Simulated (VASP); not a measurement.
# EuBi (P-6m2) in VASP: further runs

The runs below take EuBi through single point, with PBE.

Program: VASP 6.6.1. These are calculated values, not measurements. Logs are shortened: lines on timing, memory, paths and dates and some standing lists are left out, and cuts for length are marked.

### Step 1. The cell of the first run

It takes space group P-6m2 (No. 187, hexagonal). The conventional cell has a = 4.257 Å, b = 4.257 Å, c = 4.595 Å, α = 90.00°, β = 90.00°, γ = 120.00°. Within 4.4 Å of Eu (site symmetry -6m2) lie 6 Bi at 3.36 Å and 6 Eu at 4.26 Å. Bi (site symmetry -6m2) has 6 Eu at 3.36 Å and 6 Bi at 4.26 Å within 4.4 Å.

### Step 2. Single point, PBE, collinear spin, antiferromagnetic start

The input, INCAR:

```
  ALGO = Normal
  EDIFF = 1E-6
  ENCUT = 520
  GGA = PE
  ISIF = 2
  ISMEAR = 0
  ISPIN = 2
  KPAR = 4
  LASPH = T
  LCHARG = F
  LMAXMIX = 6
  LORBIT = 11
  LREAL = F
  LWAVE = F
  MAGMOM = 6 -6 0 0
  NBANDS = 44
  NELM = 150
  PREC = Accurate
  SIGMA = 0.05
```

The input, KPOINTS:

```
k-points
0
Gamma
  10 10 10
```

The input, POSCAR:

```
EuBi
1.0
    4.2571105085      0.0000000000      0.0000000000
   -2.1285552542      3.6867658471      4.5948271663
    0.0000000000      0.0000000000      9.1896543326
Eu Bi
2 2
Direct
    1.0000000000      0.0000000000      0.0000000000
    1.0000000000      0.0000000000      0.5000000000
    0.6666666667      0.3333333333      0.0833333333
    0.6666666667      0.3333333333      0.5833333333
```

Potentials or basis: VASP PAW PBE potentials, release 64 (Eu, Bi_d).

On the command line:

```console
> cat potpaw_PBE.64/Eu/POTCAR potpaw_PBE.64/Bi_d/POTCAR > POTCAR
> mpirun -np 4 vasp_std > vasp.out
```

OUTCAR:

```text
EDIFF = 1E-6
   ENCUT = 520
   GGA = PE
   ISIF = 2
   ISMEAR = 0
   ISPIN = 2
   LASPH = T
   LORBIT = 11
   LREAL = F
   NELM = 150
   PREC = Accurate

 ion  position               nearest neighbor table
   1  0.000  0.000  0.000-   3 3.36   4 3.36   3 3.36   4 3.36   3 3.36   4 3.36
   2  0.000  0.000  0.500-   4 3.36   3 3.36   4 3.36   3 3.36   4 3.36   3 3.36
   3  0.667  0.333  0.083-   1 3.36   2 3.36   1 3.36   2 3.36   1 3.36   2 3.36
   4  0.667  0.333  0.583-   2 3.36   1 3.36   2 3.36   1 3.36   2 3.36   1 3.36

  LATTYP: Found a body centered orthorhombic cell.
 ALAT       =     4.2571105085
 B/A-ratio  =     1.7320508076
 C/A-ratio  =     2.1586600381

  Lattice vectors:

 A1 = (   2.1285552543,   3.6867658471,  -4.5948271663)
 A2 = (  -2.1285552543,  -3.6867658471,  -4.5948271663)
 A3 = (  -2.1285552542,   3.6867658471,   4.5948271663)

Analysis of symmetry for initial positions (statically):
=====================================================================
 Subroutine PRICEL returns following result:

  LATTYP: Found a hexagonal cell.
 ALAT       =     4.2571105085
 C/A-ratio  =     1.0793300191
[... 12 lines left out ...]
 Subroutine GETGRP returns: Found  4 space group operations
 (whereof  4 operations were pure point group operations)
 out of a pool of  8 trial point group operations.

The static configuration has the point symmetry C_2v.

Analysis of symmetry for dynamics (positions and initial velocities):
=====================================================================
 Subroutine PRICEL returns following result:

  LATTYP: Found a hexagonal cell.
 ALAT       =     4.2571105085
 C/A-ratio  =     1.0793300191
[... 12 lines left out ...]
 Subroutine GETGRP returns: Found  4 space group operations
 (whereof  4 operations were pure point group operations)
 out of a pool of  8 trial point group operations.

The dynamic configuration has the point symmetry C_2v.

Analysis of structural, dynamic, and magnetic symmetry:
=====================================================================
 Subroutine PRICEL returns following result:

  LATTYP: Found a hexagonal cell.
 ALAT       =     4.2571105085
 C/A-ratio  =     1.0793300191
[... 12 lines left out ...]
 Subroutine GETGRP returns: Found  4 space group operations
 (whereof  4 operations were pure point group operations)
 out of a pool of  8 trial point group operations.

The overall configuration has the point symmetry C_2v.

 Subroutine INISYM returns: Found  4 space group operations
 (whereof  4 operations are pure point group operations),
 and found     2 'primitive' translations

----------------------------------------------------------------------------------------

                                     Primitive cell

  volume of cell :      72.1157

  direct lattice vectors                    reciprocal lattice vectors
    -2.128555254 -3.686765847  0.000000000     0.000000000 -0.271240443  0.000000000
     4.257110509  0.000000000  0.000000000     0.234901114 -0.135620221  0.000000000
     0.000000000  0.000000000  4.594827166     0.000000000  0.000000000  0.217636042

  length of vectors
     4.257110509  4.257110509  4.594827166     0.271240443  0.271240443  0.217636042

  position of ions in fractional coordinates (direct lattice)
     0.000000000  0.000000000  0.000000000
     0.666666667  0.333333333  0.500000000

  ion indices of the primitive-cell ions
   primitive index   ion index
                 1           1
                 2           3

----------------------------------------------------------------------------------------

 KPOINTS: k-points

Automatic generation of k-mesh.
 Grid dimensions read from file:
 generate k-points for:   10   10   10

 Generating k-lattice:

  Cartesian coordinates                     Fractional coordinates (reciprocal lattice)
     0.023490111  0.013562022  0.000000000     0.100000000  0.000000000  0.000000000
     0.000000000  0.027124044  0.000000000     0.000000000  0.100000000  0.000000000
     0.000000000 -0.013562022  0.010881802     0.000000000  0.000000000  0.100000000

  Length of vectors
     0.027124044  0.027124044  0.017387986

  Shift w.r.t. Gamma in fractional coordinates (k-lattice)
     0.000000000  0.000000000  0.000000000

 Subroutine IBZKPT returns following result:
 ===========================================

 Found    171 irreducible k-points:

 Following reciprocal coordinates:
            Coordinates               Weight
  0.000000  0.000000  0.000000      1.000000
  0.100000 -0.000000  0.000000      4.000000
  0.200000 -0.000000  0.000000      4.000000
  0.300000 -0.000000  0.000000      4.000000
  0.400000 -0.000000  0.000000      4.000000
  0.500000 -0.000000  0.000000      2.000000
[... 16 lines left out ...]
  0.000000  0.300000  0.000000      2.000000
  0.100000  0.300000  0.000000      4.000000
 [... further k-points ...]
   k-points           NKPTS =    171   k-points in BZ     NKDIM =    171   number of bands    NBANDS=     44
   number of dos      NEDOS =    301   number of ions     NIONS =      4
   total plane-waves  NPLWV = 107520
   dimension x,y,z NGX =    32 NGY =   48 NGZ =   70
   dimension x,y,z NGXF=    64 NGYF=   96 NGZF=  140
   ions per type =               2   2
   NGX,Y,Z   is equivalent  to a cutoff of  12.50, 12.74, 12.66 a.u.
   NGXF,Y,Z  is equivalent  to a cutoff of  24.99, 25.48, 25.33 a.u.
 SYSTEM =  unknown system
   PREC   = accura    normal or accurate (medium, high low for compatibility)
   ISTART =      0    job   : 0-new  1-cont  2-samecut
   ICHARG =      2    charge: 1-file 2-atom 10-const
   ISPIN  =      2    spin polarized calculation?
   LNONCOLLINEAR =      F non collinear calculations
   LSORBIT =      F    spin-orbit coupling
   LASPH  =      T    aspherical Exc in radial PAW
   ENCUT  =  520.0 eV  38.22 Ry    6.18 a.u.   7.92 11.65 17.09*2*pi/ulx,y,z
   NELM   =    150;   NELMIN=  2; NELMDL= -5     # of ELM steps
   EDIFF  = 0.1E-05   stopping-criterion for ELM
   LREAL  =      F    real-space projection
   EDIFFG = 0.1E-04   stopping-criterion for IOM
   NSW    =      0    number of steps for IOM
   IBRION =     -1    ionic relax: 0-MD 1-quasi-New 2-CG
   NFREE  =      0    steps in history (QN), initial steepest desc. (CG)
   ISIF   =      2    stress and relaxation
   ISYM   =      2    0-nonsym 1-usesym 2-fastsym
   POTIM  = 0.5000    time-step for ionic-motion
   TEBEG  =    0.0;   TEEND  =   0.0 temperature during run
   PSTRESS=    0.0 pullay stress
   NELECT =      64.0000    total number of electrons
   NUPDOWN=      -1.0000    fix difference up-down
   EMIN   =  10.00;   EMAX   =-10.00  energy-range for DOS
   EFERMI =   0.00;   METHOD = LEGACY
   ISMEAR =     0;   SIGMA  =   0.05  broadening in eV -4-tet -1-fermi 0-gaus
   EFERMI_NEDOS =   21; number of points for ismear=-14 and -15
   IALGO  =     38    algorithm
   IMIX   =      4    mixing-type and parameters
     AMIX     =   0.40;   BMIX     =  1.00
     AMIX_MAG =   1.60;   BMIX_MAG =  1.00
  volume/ion in A,a.u.               =      36.06       243.33
  Fermi-wavevector in a.u.,A,eV,Ry     =   1.248672  2.359647 21.213946  1.559181
  Thomas-Fermi vector in A             =   2.382748
   LORBIT       =     11    0 simple, 1 ext, 2 COOP (PROOUT), +10 PAW based schemes
   GGA     = PE    functional components
   LHFCALC =     F    Hartree Fock is set to
   AEXX    =    0.0000 exact exchange contribution
   IVDW    =     0    specifies the selected vdW correction
   LEPSILON=     F    determine dielectric tensor
   LRPA    =     F    only Hartree local field effects (RPA)
 spin polarized calculation
 Gauss-broadening in eV      SIGMA  =   0.05
  energy-cutoff  :      520.00
  volume of cell :      144.23
 maximum number of plane-waves:      3915
   NGX = 15   NGY = 23   NGZ = 35

 number of electron      64.0000005 magnetization      -0.0000000

 number of electron      64.0000005 magnetization       0.0000000

 Free energy of the ion-electron system (eV)
  ---------------------------------------------------
  ext. energy  EPLUGINS =         0.00000000
  ---------------------------------------------------
  free energy    TOTEN  =       -33.22226468 eV

  energy without entropy =      -33.21552515  energy(sigma->0) =      -33.21889491

 E-fermi :   4.1257     XC(G=0):  -9.3914

 val. band max:        4.1246740109   @ k =   0.1000  -0.0000   0.0000
 cond. band min:       4.1264396443   @ k =   0.1000   0.4000   0.1000
 fundamental gap:      0.0017656334
 Fermi energy:         4.1257477594

 spin component 1

 k-point     1 :       0.0000    0.0000    0.0000
  band No.  band energies     occupation
      1     -37.2819      1.00000
      2     -34.2133      1.00000
      3     -17.8296      1.00000
      4     -17.8262      1.00000
      5     -17.8257      1.00000
      6     -17.8034      1.00000
[... 1117 lines left out ...]
     43       8.5266      0.00000
     44       8.5750      0.00000

 [... further k-points ...]

 spin component 2

 k-point     1 :       0.0000    0.0000    0.0000
  band No.  band energies     occupation
      1     -37.2819      1.00000
      2     -34.2133      1.00000
      3     -17.8296      1.00000
      4     -17.8262      1.00000
      5     -17.8257      1.00000
      6     -17.8034      1.00000
[... 1117 lines left out ...]
     43       8.5226      0.00000
     44       8.6446      0.00000

 [... further k-points ...]

------------------------ aborting loop because EDIFF is reached ----------------------------------------

  FORCE on cell =-STRESS in cart. coord.  units (eV):
  Direction    XX          YY          ZZ          XY          YZ          ZX
  --------------------------------------------------------------------------------------
  -------------------------------------------------------------------------------------
  Total        0.0511578     -0.0665253     -0.3374140     -0.0000000      0.0000000      0.0000000
  in kB        0.5682800     -0.7389892     -3.7481249     -0.0000000      0.0000000      0.0000000
  external PRESSURE =      -1.3062780 kB  Pullay stress =       0.0000000 kB

 VOLUME and BASIS-vectors are now :
 -----------------------------------------------------------------------------
  energy-cutoff  :      520.00
  volume of cell :      144.23
      direct lattice vectors                 reciprocal lattice vectors
     4.257110509  0.000000000  0.000000000     0.234901114  0.135620221  0.000000000
    -2.128555254  3.686765847  4.594827166     0.000000000  0.271240443  0.000000000
     0.000000000  0.000000000  9.189654333     0.000000000 -0.135620221  0.108818021

 POSITION                                       TOTAL-FORCE (eV/Angst)
 -----------------------------------------------------------------------------------
      0.00000      0.00000      0.00000         0.000000      0.008693     -0.000000
      0.00000      0.00000      4.59483         0.000000      0.008693     -0.000000
      2.12856      1.22892      2.29741        -0.000000     -0.008693      0.000000
      2.12856      1.22892      6.89224        -0.000000     -0.008693      0.000000
 -----------------------------------------------------------------------------------
    total drift:                               -0.000032     -0.000072     -0.000018

  FREE ENERGIE OF THE ION-ELECTRON SYSTEM (eV)
  ---------------------------------------------------
  free  energy   TOTEN  =       -33.2222646758 eV

  energy  without entropy=      -33.2155251462  energy(sigma->0) =      -33.21889491

 total charge

# of ion       s       p       d       f       tot
--------------------------------------------------
    1        2.045   5.739   0.320   6.617  14.721
    2        2.045   5.739   0.320   6.617  14.721
    3        1.463   1.575   9.882   0.000  12.920
    4        1.463   1.575   9.882   0.000  12.920
--------------------------------------------------
tot          7.015  14.629  20.405  13.235  55.283

 magnetization (x)

# of ion       s       p       d       f       tot
--------------------------------------------------
    1       -0.009  -0.112   0.075   6.597   6.551
    2        0.009   0.112  -0.075  -6.597  -6.551
    3        0.000   0.000   0.000   0.000   0.000
    4        0.000   0.000   0.000   0.000   0.000
--------------------------------------------------
tot          0.000   0.000   0.000  -0.000  -0.000
```

It took 12 min on 4 MPI ranks of AMD EPYC 9R45 (Zen 5), shared host; peak memory 1.6 GiB.

What came out:

```
Free energy                                           : -33.2223 eV
Pressure                                              : -0.1 GPa
Largest force                                         : 0.009 eV/Å
Band gap on the k mesh                                : zero (filled and empty bands overlap)
Net moment                                            : 0.00 μB per cell
Site moments                                          : Eu +6.55, -6.55; Bi +0.00 μB
Valence electrons inside the program's atomic spheres : Eu 14.72; Bi 12.92
```

Forces on the atoms (eV/Å):
```
Eu   0.000  0.009  0.000
Eu   0.000  0.009  0.000
Bi   0.000 -0.009  0.000
Bi   0.000 -0.009  0.000
```

Levels at points of the mesh, in eV from the Fermi level:
Spin up:
```csv
k point,band 28,band 29,band 30,band 31,band 32,band 33,band 34,band 35,band 36,band 37
"(0.00, 0.00, 0.00)",-0.30,-0.27,-0.26,-0.09,0.04,0.34,0.35,0.99,2.50,3.43
"(0.50, 0.00, 0.00)",-0.32,-0.30,-0.28,-0.26,-0.22,0.52,0.71,0.98,3.27,3.51
"(0.00, 0.50, 0.00)",-0.30,-0.29,-0.28,0.55,0.69,0.92,0.93,2.32,2.40,3.29
"(0.00, 0.00, 0.50)",-0.32,-0.29,-0.29,-0.23,0.17,0.46,1.10,1.57,2.86,2.94
"(0.50, 0.00, 0.50)",-0.31,-0.30,-0.27,-0.27,-0.24,-0.22,1.33,1.55,2.85,3.46
```
Spin down:
```
           k point  band 30  band 31  band 32  band 33  band 34  band 35
(0.00, 0.00, 0.00)    -0.26    -0.09     0.04     0.34     0.35     0.99
(0.50, 0.00, 0.00)    -0.28    -0.26    -0.22     0.52     0.71     0.98
(0.00, 0.50, 0.00)    -0.28     0.55     0.69     0.92     0.93     2.32
(0.00, 0.00, 0.50)    -0.29    -0.23     0.17     0.46     1.10     1.57
(0.50, 0.00, 0.50)    -0.27    -0.27    -0.24    -0.22     1.33     1.55
```

Caveat: the antiferromagnetic order is the one typed at the start, and another may lie lower; spin-orbit coupling is left out, which moves the levels of the heavy elements; semilocal functionals describe open f shells poorly, which spoils levels, moments and volumes.

### Step 3. Single point, PBE, collinear spin, ferromagnetic start

The input, INCAR:

```
SYSTEM = EuBi
PREC = Accurate
ENCUT = 520
EDIFF = 1E-6
ISMEAR = 0
SIGMA = 0.05
LREAL = .FALSE.
LASPH = .TRUE.
NELM = 150
ALGO = Normal
ISIF = 2
LWAVE = .FALSE.
LCHARG = .FALSE.
ISPIN = 2
MAGMOM = 6 0
LORBIT = 11
LMAXMIX = 6
GGA = PE
NBANDS = 27
```

The input, KPOINTS:

```
Automatic mesh
0
G
  10 10 8
  0 0 0
```

The input, POSCAR:

```
EuBi
1.0
    4.2571105085      0.0000000000      0.0000000000
   -2.1285552542      3.6867658471      0.0000000000
    0.0000000000      0.0000000000      4.5948271663
Eu Bi
1 1
Direct
    0.0000000000      0.0000000000      0.0000000000
    0.6666666667      0.3333333333      0.5000000000
```

Potentials or basis: VASP PAW PBE potentials, release 64 (Eu, Bi_d).

On the command line:

```console
> cat potpaw_PBE.64/Eu/POTCAR potpaw_PBE.64/Bi_d/POTCAR > POTCAR
> mpirun -np 1 vasp_std > vasp.out
```

OUTCAR:

```text
SYSTEM = EuBi
   PREC = Accurate
   ENCUT = 520
   EDIFF = 1E-6
   ISMEAR = 0
   LREAL = .FALSE.
   LASPH = .TRUE.
   NELM = 150
   ISIF = 2
   ISPIN = 2
   LORBIT = 11
   GGA = PE

 ion  position               nearest neighbor table
   1  0.000  0.000  0.000-   2 3.36   2 3.36   2 3.36   2 3.36   2 3.36   2 3.36
   2  0.667  0.333  0.500-   1 3.36   1 3.36   1 3.36   1 3.36   1 3.36   1 3.36

  LATTYP: Found a hexagonal cell.
 ALAT       =     4.2571105085
 C/A-ratio  =     1.0793300191

  Lattice vectors:

 A1 = (   4.2571105085,   0.0000000000,   0.0000000000)
 A2 = (  -2.1285552542,   3.6867658471,   0.0000000000)
 A3 = (   0.0000000000,   0.0000000000,   4.5948271663)

Analysis of symmetry for initial positions (statically):
=====================================================================
 Subroutine PRICEL returns:
[... 924 lines left out ...]
      4     -17.7939      1.00000
      5     -17.7939      1.00000
      6     -17.7682      1.00000
[... 709 lines left out ...]
     26      10.5113      0.00000
     27      11.3685      0.00000

 [... further k-points ...]

------------------------ aborting loop because EDIFF is reached ----------------------------------------

  FORCE on cell =-STRESS in cart. coord.  units (eV):
  Direction    XX          YY          ZZ          XY          YZ          ZX
  --------------------------------------------------------------------------------------
  -------------------------------------------------------------------------------------
  Total       -0.0499043     -0.0499043     -0.1230249     -0.0000000      0.0000000      0.0000000
  in kB       -1.1087128     -1.1087128     -2.7332157     -0.0000000      0.0000000      0.0000000
  external PRESSURE =      -1.6502138 kB  Pullay stress =       0.0000000 kB

 VOLUME and BASIS-vectors are now :
 -----------------------------------------------------------------------------
  energy-cutoff  :      520.00
  volume of cell :       72.12
      direct lattice vectors                 reciprocal lattice vectors
     4.257110509  0.000000000  0.000000000     0.234901114  0.135620221  0.000000000
    -2.128555254  3.686765847  0.000000000     0.000000000  0.271240443  0.000000000
     0.000000000  0.000000000  4.594827166     0.000000000  0.000000000  0.217636042

 POSITION                                       TOTAL-FORCE (eV/Angst)
 -----------------------------------------------------------------------------------
      0.00000      0.00000      0.00000        -0.000000      0.000000      0.000000
      2.12856      1.22892      2.29741         0.000000     -0.000000      0.000000
 -----------------------------------------------------------------------------------
    total drift:                               -0.000000      0.000000      0.000000

  FREE ENERGIE OF THE ION-ELECTRON SYSTEM (eV)
  ---------------------------------------------------
  free  energy   TOTEN  =       -16.6072967727 eV

  energy  without entropy=      -16.6044865023  energy(sigma->0) =      -16.60589164

 total charge

# of ion       s       p       d       f       tot
--------------------------------------------------
    1        2.044   5.739   0.319   6.615  14.717
    2        1.463   1.576   9.882   0.000  12.921
--------------------------------------------------
tot          3.507   7.314  10.202   6.615  27.638

 magnetization (x)

# of ion       s       p       d       f       tot
--------------------------------------------------
    1       -0.010  -0.113   0.065   6.593   6.535
    2       -0.004  -0.061   0.003   0.000  -0.063
--------------------------------------------------
tot         -0.014  -0.174   0.068   6.593   6.473
```

stdout:

```text
POSCAR found type information on POSCAR EuBi
 POSCAR found :  2 types and       2 ions
 scaLAPACK will be used
 LDA part: xc-table for (Slater+PW92), standard interpolation
 POSCAR, INCAR and KPOINTS ok, starting setup
 FFT: planning ... GRIDC
 FFT: planning ... GRID_SOFT
 FFT: planning ... GRID
 WAVECAR not read
 entering main loop
```

It took 2.2 min on 1 thread of Intel Xeon 6975P-C (Granite Rapids), shared host; peak memory 0.38 GiB.

Results:

```yaml
Free_energy: -16.6073 eV
Pressure: -0.2 GPa
Net_moment: 6.79 μB per cell
Site_moments: Eu +6.54; Bi -0.06 μB
Valence_electrons_inside_the_program's_atomic_spheres: Eu 14.72; Bi 12.92
```

Caveat: spin-orbit coupling is left out, which moves the levels of the heavy elements; semilocal functionals describe open f shells poorly, which spoils levels, moments and volumes. The state reached can hang on the start; a lower one may exist.

(Continued in part 2 of 2.)
